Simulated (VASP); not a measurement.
# Sc2Al (P1) in VASP: a series of runs, part 2 of 2

VASP 6.6.1. The steps go on from the part before.

## Step 4: Single point, r2SCAN

POSCAR

```
Sc2Al
1.0
    4.8975982271     -0.0366055545     -0.0507007564
   -2.4805004536      4.2613745402      0.0154381728
   -0.0638490692     -0.0144138432      6.1747536439
Sc Al
4 2
Direct
    0.0011442837     -0.0220988435     -0.0005929822
    0.0200119774      0.0055233594      0.4920684052
    0.3284685611      0.6788900254      0.7567703594
    0.6601932642      0.3298386481      0.2615353841
    0.3262094397      0.6574383080      0.2443870971
    0.6627271114      0.3065041705      0.7347099420
```

INCAR.step1

```
SYSTEM = Sc2Al
PREC = Accurate
ENCUT = 550
ISMEAR = 0
SIGMA = 0.1
LREAL = .False.
LASPH = .True.
NELM = 120
NBANDS = 34
GGA = PE
ALGO = Normal
EDIFF = 1E-5
LWAVE = .True.
LCHARG = .False.
GGA_COMPAT = .False.
```

INCAR.step2

```
SYSTEM = Sc2Al
PREC = Accurate
ENCUT = 550
EDIFF = 1E-6
ISMEAR = 0
SIGMA = 0.1
LREAL = .False.
LASPH = .True.
NELM = 120
ALGO = Normal
ISIF = 2
LWAVE = .False.
LCHARG = .False.
METAGGA = R2SCAN
LMIXTAU = .True.
NBANDS = 34
ISTART = 1
GGA_COMPAT = .False.
```

KPOINTS

```
Automatic mesh
0
Gamma
  4 4 4
  0 0 0
```

Potentials or basis: VASP PAW PBE potentials, release 64 (Sc_sv, Al).

Launch:

```console
cat potpaw_PBE.64/Sc_sv/POTCAR potpaw_PBE.64/Al/POTCAR > POTCAR
cp INCAR.step1 INCAR
mpirun -np 1 vasp_std > vasp.out
cp INCAR.step2 INCAR
mpirun -np 1 vasp_std > vasp.out
```

OUTCAR:

```text
SYSTEM = Sc2Al
   PREC = Accurate
   ENCUT = 550
   EDIFF = 1E-6
   ISMEAR = 0
   LREAL = .False.
   LASPH = .True.
   NELM = 120
   ISIF = 2
   METAGGA = R2SCAN
   ISTART = 1

 ion  position               nearest neighbor table
   1  0.001  0.978  0.999-   2 3.04   3 3.09   5 3.12   2 3.14   3 3.19   4 3.19   4 3.20   5 3.25
                             5 3.25   6 3.26   6 3.26   6 3.28   3 3.34   4 3.39
   2  0.020  0.006  0.492-   1 3.04   6 3.07   4 3.08   1 3.14   3 3.15   5 3.17   4 3.19   5 3.21
                             6 3.21   4 3.23   5 3.27   3 3.29   6 3.33   3 3.37
   3  0.328  0.679  0.757-   6 2.67   6 2.81   5 3.01   6 3.02   1 3.09   2 3.15   5 3.17   1 3.19
                             2 3.29   1 3.34   2 3.37
   4  0.660  0.330  0.262-   5 2.81   5 2.82   5 2.85   6 2.92   2 3.08   1 3.19   2 3.19   1 3.20
                             2 3.23   6 3.26   1 3.39
   5  0.326  0.657  0.244-   4 2.81   4 2.82   4 2.85   3 3.01   1 3.12   3 3.17   2 3.17   2 3.21
                             1 3.25   1 3.25   2 3.27
   6  0.663  0.307  0.735-   3 2.67   3 2.81   4 2.92   3 3.02   2 3.07   2 3.21   4 3.26   1 3.26
                             1 3.26   1 3.28   2 3.33

  LATTYP: Found a triclinic cell.
 ALAT       =     4.8979974405
 B/A-ratio  =     1.0066897908
 C/A-ratio  =     1.2607398520
[... 192 lines left out ...]

 E-fermi :   4.9516     XC(G=0): -10.7559

 val. band max:        4.9409968782   @ k =   0.0000  -0.0000   0.2500
 cond. band min:       4.9575304032   @ k =   0.0000  -0.0000   0.2500
 fundamental gap:      0.0165335250
 Fermi energy:         4.9516323681

 k-point     1 :       0.0000    0.0000    0.0000
  band No.  band energies     occupation
      1     -46.8049      2.00000
      2     -46.7362      2.00000
      3     -46.7226      2.00000
      4     -46.6861      2.00000
      5     -24.5959      2.00000
      6     -24.5785      2.00000
[... 877 lines left out ...]
     33       7.2491      0.00000
     34       7.5394      0.00000

 [... further k-points ...]
[... 5 lines left out ...]
  --------------------------------------------------------------------------------------
  -------------------------------------------------------------------------------------
  Total       -0.3579779      0.8457590      0.3264710      1.0342062     -0.0168187      0.8399113
  in kB       -4.4705080     10.5620280      4.0770432     12.9153988     -0.2100354     10.4890003
  external PRESSURE =       3.3895211 kB  Pullay stress =       0.0000000 kB

 VOLUME and BASIS-vectors are now :
 -----------------------------------------------------------------------------
  energy-cutoff  :      550.00
  volume of cell :      128.30
      direct lattice vectors                 reciprocal lattice vectors
     4.897598227 -0.036605554 -0.050700756     0.205098800  0.119377121  0.002399456
    -2.480500454  4.261374540  0.015438173     0.001767497  0.235692848  0.000568459
    -0.063849069 -0.014413843  6.174753644     0.001679642  0.000390921  0.161968062

 POSITION                                       TOTAL-FORCE (eV/Angst)
 -----------------------------------------------------------------------------------
     -2.48389      4.15276      6.18613        -0.373650      0.410889      0.004193
      0.05289      0.01571      3.03747        -0.517930     -0.214530      0.363594
     -0.12360      2.87007      4.66670         0.752830     -1.126981     -0.426862
      2.39850      1.37763      1.58654         0.334584     -0.163308     -0.686712
     -0.04874      2.78613      1.50264         0.164835      0.109233      0.211653
      2.43858      1.27128      4.50778        -0.360670      0.984698      0.534134
 -----------------------------------------------------------------------------------
    total drift:                               -0.000657     -0.000559     -0.000604

  FREE ENERGIE OF THE ION-ELECTRON SYSTEM (eV)
  ---------------------------------------------------
  free  energy   TOTEN  =       -61.0273049659 eV

  energy  without entropy=      -60.9868761939  energy(sigma->0) =      -61.00709058
```

OUTCAR.step1:

```text
SYSTEM = Sc2Al
   PREC = Accurate
   ENCUT = 550
   ISMEAR = 0
   LREAL = .False.
   LASPH = .True.
[... 1136 lines left out ...]
      2.39850      1.37763      1.58654         0.309387     -0.148024     -0.639071
     -0.04874      2.78613      1.50264         0.151896      0.106469      0.189199
      2.43858      1.27128      4.50778        -0.335104      0.926488      0.490500
 -----------------------------------------------------------------------------------
    total drift:                                0.000626     -0.000295      0.000744

  FREE ENERGIE OF THE ION-ELECTRON SYSTEM (eV)
  ---------------------------------------------------
  free  energy   TOTEN  =       -34.3844098379 eV

  energy  without entropy=      -34.3410734311  energy(sigma->0) =      -34.36274163
```

OSZICAR.step1:

```text
N       E                     dE             d eps       ncg     rms          rms(c)
DAV:   1     0.870842149862E+03    0.87084E+03   -0.21829E+04  2456   0.154E+03
DAV:   2     0.386203126878E+02   -0.83222E+03   -0.81846E+03  3536   0.674E+02
DAV:   3    -0.355594302129E+02   -0.74180E+02   -0.71263E+02  4180   0.248E+02
DAV:   4    -0.389218248480E+02   -0.33624E+01   -0.32615E+01  4008   0.488E+01
DAV:   5    -0.390240175958E+02   -0.10219E+00   -0.10102E+00  4032   0.999E+00    0.129E+01
DAV:   6    -0.346300069664E+02    0.43940E+01   -0.16431E+01  3558   0.292E+01    0.367E+00
DAV:   7    -0.344569169059E+02    0.17309E+00   -0.14981E+00  3896   0.102E+01    0.178E+00
DAV:   8    -0.344159475607E+02    0.40969E-01   -0.39769E-01  3744   0.519E+00    0.118E+00
DAV:   9    -0.343940535719E+02    0.21894E-01   -0.21001E-01  3744   0.359E+00    0.678E-01
DAV:  10    -0.343848307055E+02    0.92229E-02   -0.56696E-02  3744   0.214E+00    0.239E-01
DAV:  11    -0.343845794564E+02    0.25125E-03   -0.96279E-03  3768   0.865E-01    0.149E-01
DAV:  12    -0.343844384647E+02    0.14099E-03   -0.10781E-03  3968   0.379E-01    0.769E-02
DAV:  13    -0.343844124103E+02    0.26054E-04   -0.17968E-04  3856   0.154E-01    0.467E-02
DAV:  14    -0.343844098379E+02    0.25723E-05   -0.17204E-05  2256   0.519E-02
   1 F= -.34384410E+02 E0= -.34362742E+02  d E =-.433364E-01
```

Wall time 15 min (1 thread of Oxide Virtual Turin-like, shared host); peak memory 0.33 GiB.

Results:

```yaml
Free_energy: -61.0273 eV
Pressure: 0.3 GPa
Largest_force: 1.421 eV/Å
Band_gap_on_the_k_mesh: zero (bands 25 and 26 overlap by 0.61 eV)
```

Forces on the atoms (eV/Å):
```
Sc  -0.374  0.411  0.004
Sc  -0.518 -0.215  0.364
Sc   0.753 -1.127 -0.427
Sc   0.335 -0.163 -0.687
Al   0.165  0.109  0.212
Al  -0.361  0.985  0.534
```

Caveat: the k points lie up to 0.37 Å⁻¹ apart, too coarse for converged energies and pressures of a metal; the PAW data sets were made with another functional, which shifts forces and pressure a little.

## Step 5: The runs side by side

| k mesh | gap on the mesh (eV) | pressure (GPa) | largest force (eV/Å) |
| --- | --- | --- | --- |
| 2 × 2 × 2 | none | 0.9 | 1.38 |
| 4 × 4 × 2 | none | 0.3 | 1.41 |
| 4 × 4 × 4 | none | 0.3 | 1.42 |

Alike in all rows: task single point; level r2SCAN; potentials or basis VASP PAW PBE potentials, release 64 (Sc_sv, Al); no spin polarisation; cell as given; cutoff (eV) 550; smearing gaussian 0.1 eV.

Caveats: all runs use coarse meshes; the PAW data sets were made with another functional, which shifts forces and pressure a little.

Absolute energies hang on the potentials; compare differences alone.

The gap in the log of VASP goes by the Fermi energy; the results here count the filled bands.